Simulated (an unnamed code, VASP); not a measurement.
## Two plane-wave programs on AlAs

Contents of INCAR:

```
PREC = Accurate
ENCUT = 400
EDIFF = 1E-6
ISMEAR = 0
SIGMA = 0.05
LREAL = F
LASPH = T
NELM = 120
ALGO = Normal
ISIF = 2
LWAVE = F
LCHARG = F
LDIPOL = T
IDIPOL = 3
DIPOL = 0.5 0.5 0.265
GGA = PE
IVDW = 12
NBANDS = 11
GGA_COMPAT = F
NELMDL = -8
```

Contents of KPOINTS:

```
regular mesh
0
Gamma
  9 9 1
```

Contents of POSCAR:

```
AlAs
1.0
    4.0381638224      0.0000000000      0.0000000000
   -2.0190819112      3.4971524548      0.0000000000
    0.0000000000      0.0000000000     15.9586387598
Al As
1 1
Direct
    0.3333333333      0.6666666667      0.2793871600
    0.6666666667      0.3333333333      0.2506479444
```

Input for the unnamed code:

```yaml
crystal:
  lattice:
    - [4.0381638196, 0.0, 0.0]
    - [-2.0190819098, 3.4971524524, 0.0]
    - [0.0, 0.0, 15.95863871]
  atoms:
    - { symbol: Al, position: [0.3333333333, 0.6666666667, 0.2793871577] }
    - { symbol: As, position: [0.6666666667, 0.3333333333, 0.2506479451] }
basis:
  ecutwfc: 420
kpoints:
  mp_grid: { grid: [9, 9, 1] }
hamiltonian:
  xc: pbe
  pseudopotentials: { kind: paw, paw: { folder: soft_1 } }
  dispersion: d3bj
scf:
  occupations: { method: gaussian, width: 0.05 }
output:
  forces: true
  eigenvalues: true
efield:
  axis: 3
  dipole_correction: true
  ramp_width: 0.04
```

Alike in both runs: task single point; functional PBE; dispersion D3(BJ); k mesh 9 × 9 × 1; occupations gaussian, width 0.05 eV; no spin polarisation.

|  | VASP | unnamed code |
| --- | --- | --- |
| version | VASP 6.6.1 | unnamed code |
| potentials or method | VASP PAW PBE potentials, release 64 (Al, As), cutoff 400 eV | scalar-relativistic, plane waves, PAW |
| valence electrons in the cell | 8 | 18 |

```csv
,VASP,unnamed code,unnamed code less VASP
gap on the k mesh at the Fermi level (eV),1.80,1.81,+0.004
least direct gap on the mesh (eV),2.15,2.16,+0.012
```

VASP's potentials hold 8 valence electrons a cell and the unnamed code's 18, so a difference there can come from the potentials and not from the codes.

How long it took:

- unnamed code: 7.3 s of wall time on 1 thread of an Arm Neoverse N1, started by `dft run input.yaml --threads 1 --pin off --max-ram 3072MiB --backend cpu --events-out ev --progress --plain --runs-dir out`.

Each time is that of a single run on a host shared with other jobs, which can slow it. A run may also have computed things that aren't shown. The unnamed code was a development build.
